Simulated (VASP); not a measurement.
Write the native input for VASP 6.6.1 that does the following.

```yaml
Task: single point
Functional: PBE
Potentials_or_basis: VASP PAW PBE potentials, release 64 (Ag, O)
Cutoff: 520 eV
k_mesh: 8 × 8 × 8
Occupations: gaussian, width 0.1 eV
Spin: non-collinear spin, zero start, spin-orbit coupling
Starting_moments: "[[0.0, 0.0, 0.0], [0.0, 0.0, 0.0], [0.0, 0.0, 0.0], [0.0, 0.0, 0.0], [0.0, 0.0, 0.0], [0.0, 0.0, 0.0]] μB"
Dipole_correction: no
k_mesh_for_the_DOS: 12 × 12 × 12
Occupations_for_the_DOS: tetrahedron
Further_INCAR_settings: ALGO = Normal; EDIFF = 1e-06
```

Crystal: Ag2O.

```
Ag O
1.0
     4.81198    0.00000    0.00000
     0.00000    4.81198    0.00000
     0.00000    0.00000    4.81198
Ag O
4 2
Direct
  0.25000 0.25000 0.25000
  0.25000 0.75000 0.75000
  0.75000 0.75000 0.25000
  0.75000 0.25000 0.75000
  0.00000 0.00000 0.00000
  0.50000 0.50000 0.50000
```

One way to write it, as run:

POSCAR

```
Ag2O
1.0
    4.8119826442      0.0000000000      0.0000000000
    0.0000000000      4.8119826442      0.0000000000
    0.0000000000      0.0000000000      4.8119826442
Ag O
4 2
Direct
    0.2500000000      0.2500000000      0.2500000000
    0.2500000000      0.7500000000      0.7500000000
    0.7500000000      0.7500000000      0.2500000000
    0.7500000000      0.2500000000      0.7500000000
    0.0000000000      0.0000000000      0.0000000000
    0.5000000000      0.5000000000      0.5000000000
```

INCAR.step1

```
SYSTEM = Ag2O
ALGO = Normal
EDIFF = 1E-6
ENCUT = 520
GGA = PE
GGA_COMPAT = .False.
ISIF = 2
ISMEAR = 0
KPAR = 4
LASPH = .True.
LCHARG = .True.
LMAXMIX = 4
LNONCOLLINEAR = .True.
LORBIT = 11
LORBMOM = .True.
LREAL = .False.
LSORBIT = .True.
LWAVE = .False.
MAGMOM = 0 0 0 0 0 0 0 0 0 0 0 0 0 0 0 0 0 0
NBANDS = 72
NEDOS = 2001
NELM = 200
PREC = Accurate
SIGMA = 0.1
```

KPOINTS.step1

```
k-points
0
Gamma
  8 8 8
  0 0 0
```

INCAR.step2

```
SYSTEM = Ag2O
ALGO = Normal
EDIFF = 1E-6
ENCUT = 520
GGA = PE
GGA_COMPAT = .False.
ICHARG = 11
ISIF = 2
ISMEAR = -5
KPAR = 4
LASPH = .True.
LCHARG = .False.
LMAXMIX = 4
LNONCOLLINEAR = .True.
LORBIT = 11
LORBMOM = .True.
LREAL = .False.
LSORBIT = .True.
LWAVE = .False.
MAGMOM = 0 0 0 0 0 0 0 0 0 0 0 0 0 0 0 0 0 0
NEDOS = 1001
NELM = 200
PREC = Accurate
SIGMA = 0.1
```

KPOINTS.step2

```
k-points
0
Gamma
  12 12 12
  0 0 0
```

Potentials or basis: VASP PAW PBE potentials, release 64 (Ag, O).

Run with:

```console
$ cat potpaw_PBE.64/Ag/POTCAR potpaw_PBE.64/O/POTCAR > POTCAR
$ cp INCAR.step1 INCAR
$ cp KPOINTS.step1 KPOINTS
$ mpirun -np 4 vasp_ncl > vasp.out
$ cp INCAR.step2 INCAR
$ cp KPOINTS.step2 KPOINTS
$ mpirun -np 4 vasp_ncl > vasp.out
```

Results of the run:

```json
{
 "Net moment": "0.00 μB per cell",
 "Valence electrons inside the program's atomic spheres": "Ag 9.79; O 4.93"
}
```

Wall time 6.8 min on 4 MPI ranks on Intel(R) Xeon(R) Platinum 8488C (Sapphire Rapids), on a shared host, peak memory 0.92 GiB a rank.
